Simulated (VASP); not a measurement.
A run of VASP 6.6.1 is set up as follows.

POSCAR

```
Tl2SnAs2Se6
1.0
    6.8080930700      0.0320542500     -0.0174471000
   -3.3762869000      5.8533428800      0.0159324600
   -0.0187109500      0.0089272500      7.3277085600
Sn Tl As Se
1 2 2 6
Direct
    0.0005900000      0.0248030000      0.9720230000
    0.3627720000      0.6770660000      0.4088420000
    0.6781110000      0.3273010000      0.6061340000
    0.3473810000      0.6451710000      0.9109730000
    0.6197930000      0.2972170000      0.0592120000
    0.2487560000      0.3634520000      0.7849140000
    0.6683830000      0.8517600000      0.7487050000
    0.1145110000      0.7936530000      0.7512200000
    0.7907670000      0.6508100000      0.1686410000
    0.2993850000      0.1235990000      0.2330140000
    0.8948100000      0.2092160000      0.2083000000
```

INCAR.step1

```
SYSTEM = Tl2SnAs2Se6
ALGO = Normal
EDIFF = 1E-4
ENCUT = 520
GGA = PE
ISMEAR = -5
LASPH = .TRUE.
LCHARG = .FALSE.
LREAL = .FALSE.
LWAVE = .TRUE.
NBANDS = 54
NELM = 100
PREC = Accurate
SIGMA = 0.0689
```

The input INCAR.step2:

```
SYSTEM = Tl2SnAs2Se6
ALGO = Normal
EDIFF = 1E-7
ENCUT = 520
ISIF = 2
ISMEAR = 1
ISTART = 1
LASPH = .TRUE.
LCHARG = .FALSE.
LMIXTAU = .TRUE.
LORBIT = 11
LREAL = .FALSE.
LWAVE = .FALSE.
METAGGA = R2SCAN
NBANDS = 54
NELM = 100
PREC = Accurate
SIGMA = 0.0689
```

The input KPOINTS:

```
k-points
0
G
  3 3 3
  0 0 0
```

Potentials or basis: VASP PAW PBE potentials, release 64 (Sn_d, Tl_d, As, Se).

The run is started by

```console
$ cat potpaw_PBE.64/Sn_d/POTCAR potpaw_PBE.64/Tl_d/POTCAR potpaw_PBE.64/As/POTCAR potpaw_PBE.64/Se/POTCAR > POTCAR
$ cp INCAR.step1 INCAR
$ mpirun -np 1 vasp_std > vasp.out
$ cp INCAR.step2 INCAR
$ mpirun -np 1 vasp_std > vasp.out
```

Task: Predict the largest force.

Result: 13.517 eV/Å.

Task: What does it give for the pressure?

Result: 12.0 GPa.

Stress tensor (GPa, compression positive):
```
 7.39 -0.34 -2.59
-0.34 18.05  4.93
-2.59  4.93 10.62
```

Caveat: the cell stands under pressure; the PAW data sets were made with another functional, which shifts forces and pressure a little.

The r2SCAN single point behind this (11 atoms in its input) took 29 min of wall time on one MPI rank of Intel Xeon Platinum 8259CL (Skylake/Cascade Lake). The host was shared, so the time is rough.
